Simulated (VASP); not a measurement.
The system is Zn2CdN2.

```
CELL_PARAMETERS angstrom
3.46847 0.00000 0.00000
-1.73423 3.00378 0.00000
0.00000 0.00000 6.11130
ATOMIC_POSITIONS crystal
Zn 0.66667 0.33333 0.14813
Zn 0.33333 0.66667 0.85187
Cd 0.00000 0.00000 0.50000
N 0.66667 0.33333 0.76606
N 0.33333 0.66667 0.23394
```

```yaml
Program: VASP 6.6.1
Task: relaxation of cell and atoms
Functional: PBEsol
Potentials_or_basis: VASP PAW PBE potentials, release 64 (Zn, Cd, N)
Cutoff: 600 eV
k_mesh: 12 × 12 × 6
Occupations: gaussian, width 0.1 eV
Spin: no spin polarisation
```

At the start: pressure -6.6 GPa; volume 12.73 Å³/atom.

Q: How do energy, volume and symmetry change on relaxing?

A: Over 7 steps the energy falls by 13.7 meV/atom and the volume is 12.09 Å³/atom (-5.0 %); space group P-3m1 (No. 164, to 0.1 Å) before and after.

The path:
| step | energy change (eV) | largest force (eV/Å) | pressure (GPa) | volume (Å³) |
| --- | --- | --- | --- | --- |
| 1 | 0.0000 | 0.0793 | -6.56 | 63.67 |
| 2 | -0.0445 | 0.1419 | 4.30 | 58.99 |
| 3 | -0.0661 | 0.0578 | -0.04 | 60.61 |
| 4 | -0.0673 | 0.0370 | -0.02 | 60.56 |
| 5 | -0.0683 | 0.0074 | 0.04 | 60.45 |
| 6 | -0.0683 | 0.0069 | 0.03 | 60.45 |
| 7 | -0.0683 | 0.0031 | -0.03 | 60.47 |

Final structure:
```
CELL_PARAMETERS angstrom
3.42121 0.00000 0.00000
-1.71060 2.96285 0.00000
0.00000 0.00000 5.96567
ATOMIC_POSITIONS crystal
Zn 0.66667 0.33333 0.14768
Zn 0.33333 0.66667 0.85232
Cd 0.00000 0.00000 0.50000
N 0.66667 0.33333 0.76522
N 0.33333 0.66667 0.23478
```

Caveat: the PAW data sets were made with another functional, which shifts forces and pressure a little.

The PBEsol cell relaxation behind this (5 atoms in its input) took 9.4 min of wall time on one MPI rank of AMD EPYC 9R45 (Zen 5). The command was `mpirun -np 1 vasp_std > vasp.out`. The host was shared with other jobs, which can slow a run.
